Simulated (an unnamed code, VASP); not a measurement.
**KF: VASP beside the unnamed code**

INCAR

```
ALGO     = Normal         # electronic algorithm
EDIFF    = 1E-6           # SCF threshold, eV
EDIFFG   = -0.025         # ionic threshold
ENCUT    = 600            # plane-wave cutoff, eV
GGA      = PE             # functional
IBRION   = 2              # ionic algorithm
ISIF     = 3              # what is computed and relaxed
ISMEAR   = 0              # smearing method
LASPH    = True           # aspherical terms in the spheres
LCHARG   = False          # write CHGCAR
LREAL    = False          # projectors in reciprocal space
LWAVE    = False          # write WAVECAR
NELM     = 100            # most SCF steps
NSW      = 80             # ionic steps
PREC     = Accurate       # precision mode
SIGMA    = 0.1            # smearing width, eV
```

File KPOINTS:

```
k-points
0
Gamma
  4 2 2
```

File POSCAR:

```
KF
1.0
    1.9140280921     -3.2111385238      0.0091029317
   -5.5504940631     -3.1005238626     -0.0652640289
   -0.0656716420     -0.0193512440     -6.5431174141
K F
4 4
Direct
    0.5280976220      0.5090231949      0.5126358816
    0.0063782973     -0.0150216944      0.5175687209
   -0.0094968083      0.9970492638      0.0049637517
    0.4789493849      0.4958785527     -0.0163978079
    1.0163908200      0.6549210435      0.2186721976
    0.4597735296      0.1709916827      0.2643222951
    0.5070231217      0.8293236130      0.7526135099
    1.0128840326      0.3578343438      0.7456214511
```

Input for the unnamed code:

```yaml
crystal:
  lattice:
    - [1.9140280921, -3.2111385238, 0.0091029317]
    - [-5.5504940631, -3.1005238626, -0.0652640289]
    - [-0.065671642, -0.019351244, -6.5431174141]
  atoms:
    - { symbol: K, position: [0.528097622, 0.5090231949, 0.5126358816] }
    - { symbol: K, position: [0.0063782973, -0.0150216944, 0.5175687209] }
    - { symbol: K, position: [-0.0094968083, 0.9970492638, 0.0049637517] }
    - { symbol: K, position: [0.4789493849, 0.4958785527, -0.0163978079] }
    - { symbol: F, position: [1.01639082, 0.6549210435, 0.2186721976] }
    - { symbol: F, position: [0.4597735296, 0.1709916827, 0.2643222951] }
    - { symbol: F, position: [0.5070231217, 0.829323613, 0.7526135099] }
    - { symbol: F, position: [1.0128840326, 0.3578343438, 0.7456214511] }
basis:
  ecutwfc: 420
kpoints:
  mp_grid: { grid: [4, 2, 2] }
hamiltonian:
  xc: pbe
scf:
  occupations: { method: gaussian, width: 0.1 }
  lower_state_search: "off"
output:
  forces: true
  stress: true
  eigenvalues: true
relax:
  adjacent_minimum: "off"
  f_tol: 0.025
  max_steps: 60
  cell: { stress_tol: 0.25 }
```

Change from the starting cell: cell x2, atoms moved at random (sigma 0.1 Å) and cell strained at random (1.5 %), then relaxed without symmetry.

Alike in both runs: task relaxation of cell and atoms; functional PBE; k mesh 4 × 2 × 2; occupations gaussian, width 0.1 eV; no spin polarisation.

|  | VASP | unnamed code |
| --- | --- | --- |
| version | VASP 6.6.1 | unnamed code |
| potentials or method | VASP PAW PBE potentials, release 64 (K_sv, F) | scalar-relativistic, plane waves, PAW |
| plane-wave cutoff (eV) | 600 | 420 |
| valence electrons in the cell | 64 | 64 |

|  | VASP | unnamed code | unnamed code less VASP |
| --- | --- | --- | --- |
| gap on the k mesh at the Fermi level, each at its own relaxed structure (eV) | 5.89 | 5.92 | +0.037 |
| relaxed volume (Å³/atom) | 19.97 | 19.87 | -0.097 |
| relaxed length of the cell vector where the two differ most in proportion (Å) | 6.474 | 6.456 | -0.0182 |

The k mesh is coarse, so the values compare programs but aren't converged.

Run times:

|  | VASP | unnamed code |
| --- | --- | --- |
| wall time | not given | 22 s |
| run on | 1 core | 1 thread |
| processor | AMD EPYC 9R45 (Zen 5) | Arm Neoverse V2 |
| launch command | `mpirun -np 1 vasp_std > vasp.out` | `dft run input.yaml --threads 1 --pin off --max-ram 2560MiB --backend cpu --events-out ev --progress --plain --runs-dir out` |

Each time is that of a single run on a host shared with other jobs, which can slow it. The unnamed code's time covers its whole relaxation, of 4 steps. The unnamed code was a development build.
